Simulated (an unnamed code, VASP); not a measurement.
Two plane-wave programs on Si4O7

```
Si O
1.0
     5.02807    0.00000    0.00000
     0.00000    5.02807    0.00000
     0.00000    0.00000    7.00887
Si O
4 7
Direct
  0.29807 0.29807 0.00000
  0.20193 0.79807 0.25000
  0.70193 0.70193 0.50000
  0.79807 0.20193 0.75000
  0.39805 0.73956 0.42838
  0.76044 0.89805 0.67838
  0.60195 0.26044 0.92838
  0.73956 0.39805 0.57162
  0.89805 0.76044 0.32162
  0.22953 0.32809 0.22968
  0.10195 0.23956 0.82162
```

Change from the starting cell: O vacancy; atom 10 moved 0.625 of the way to it and +0.675 Å across, host rigid.

Alike in both runs: task single point; functional PBEsol; k mesh 4 × 4 × 4; occupations gaussian, width 0.05 eV; no spin polarisation.

|  | VASP | unnamed code |
| --- | --- | --- |
| version | VASP 6.6.1 | unnamed code |
| potentials or method | VASP PAW PBE potentials, release 64 (Si, O) | scalar-relativistic, plane waves, PAW |
| plane-wave cutoff (eV) | 520 | 420 |
| valence electrons in the cell | 58 | 58 |

|  | VASP | unnamed code | unnamed code less VASP |
| --- | --- | --- | --- |
| gap on the k mesh at the Fermi level (eV) | 1.30 | 1.31 | +0.008 |
| least direct gap on the mesh (eV) | 1.33 | 1.34 | +0.008 |
| pressure (GPa) | -2.1 | -2.5 | -0.38 |
| traceless stress, the component that is largest in VASP (GPa) | 3.46 | 3.37 | -0.088 |
| rms of the force components (eV/Å) | 0.987 | 1.007 | +0.0196 |

VASP's potentials were made for PBE, not for PBEsol, and the unnamed code warns of the same on its side. Atom by atom the forces differ by 0.036 eV/Å (rms over components).

Run times:

- unnamed code: 12 s of wall time on 4 threads of an Arm Neoverse V1, started by `dft run input.yaml --threads 4 --pin off --max-ram 8192MiB --backend cpu --events-out ev --progress --plain --runs-dir out`.

Each time is that of a single run on a host shared with other jobs, which can slow it. A time includes anything else that the run computed. The unnamed code was a development build.
